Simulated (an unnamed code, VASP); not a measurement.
Two plane-wave programs on MgSe

Contents of INCAR:

```
ALGO = Normal
EDIFF = 1E-6
ENCUT = 600
GGA = PE
GGA_COMPAT = False
ISIF = 2
ISMEAR = 0
LASPH = True
LCHARG = True
LELF = True
LREAL = False
LVHAR = True
LWAVE = False
NBANDS = 11
NELM = 120
PREC = Accurate
SIGMA = 0.01
```

File KPOINTS:

```
k-points
0
Gamma
  5 5 5
```

File POSCAR:

```
MgSe
1.0
    0.0000000000      2.9885903478      2.9885903478
    2.9885903478      0.0000000000      2.9885903478
    2.9885903478      2.9885903478      0.0000000000
Mg Se
1 1
Direct
    0.0000000000      0.0000000000      0.0000000000
    0.2500000000      0.2500000000      0.2500000000
```

Input for the unnamed code:

```yaml
crystal:
  lattice:
    - [0.0, 2.9885903478488873, 2.9885903478488873]
    - [2.9885903478488873, 0.0, 2.9885903478488873]
    - [2.9885903478488873, 2.9885903478488873, 0.0]
  atoms:
    - { symbol: Mg, position: [0.0, 0.0, 0.0] }
    - { symbol: Se, position: [0.25, 0.25, 0.25] }
basis:
  ecutwfc: 500.0
kpoints:
  mp_grid:
    grid: [5, 5, 5]
hamiltonian:
  pseudopotentials:
    kind: paw
scf:
  occupations:
    method: fixed
output:
  stress: true
```

Alike in both runs: task single point; functional PBE; k mesh 5 × 5 × 5; no spin polarisation.

|  | VASP | unnamed code |
| --- | --- | --- |
| version | VASP 6.6.1 | unnamed code |
| potentials or method | VASP PAW PBE potentials, release 64 (Mg, Se), cutoff 600 eV | plane waves, PAW |
| occupations | gaussian, width 0.01 eV | fixed |
| valence electrons in the cell | 8 | 26 |

|  | VASP | unnamed code | unnamed code less VASP |
| --- | --- | --- | --- |
| pressure (GPa) | 0.4 | 0.4 | +0.05 |

VASP's potentials hold 8 valence electrons a cell and the unnamed code's 26, so a difference there can come from the potentials and not from the codes.
